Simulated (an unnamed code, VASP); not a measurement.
**TiO2: VASP beside the unnamed code**

```
Ti O
1.0
     4.59220    0.00000    0.00000
     0.00000    4.59220    0.00000
     0.00000    0.00000    2.95740
Ti O
2 4
Cartesian
  0.0000 0.0000 0.0000
  2.2961 2.2961 1.4787
  1.4004 1.4004 0.0000
  0.8957 3.6965 1.4787
  3.1918 3.1918 0.0000
  3.6965 0.8957 1.4787
```

Alike in both runs: task relaxation of cell and atoms; functional PBE; dispersion D4; k mesh 4 × 4 × 6; no spin polarisation.

|  | VASP | unnamed code |
| --- | --- | --- |
| version | VASP 6.6.1 | unnamed code |
| potentials or method | VASP PAW PBE potentials, release 64 (Ti_sv, O), cutoff 600 eV | plane waves, PAW |
| occupations | gaussian, width 0.01 eV | fixed |
| valence electrons in the cell | 48 | 48 |

```tsv
	VASP	unnamed code	unnamed code less VASP
relaxed volume (Å³/atom)	10.47	10.45	-0.017
relaxed length of the cell vector where the two differ most in proportion (Å)	2.959	2.955	-0.0040
```

Run times:

|  | VASP | unnamed code |
| --- | --- | --- |
| wall time | not given | 14 s |
| run on | 1 core | 1 thread |
| processor | Intel Xeon Platinum 8259CL (Skylake/Cascade Lake) | Arm Neoverse V2 |
| launch command | `mpirun -np 1 vasp_std > vasp.out` | not recorded |

Each run was timed once on a host shared with other jobs, which can slow it. The unnamed code's time covers its whole relaxation, of 6 steps. The unnamed code was a development build.
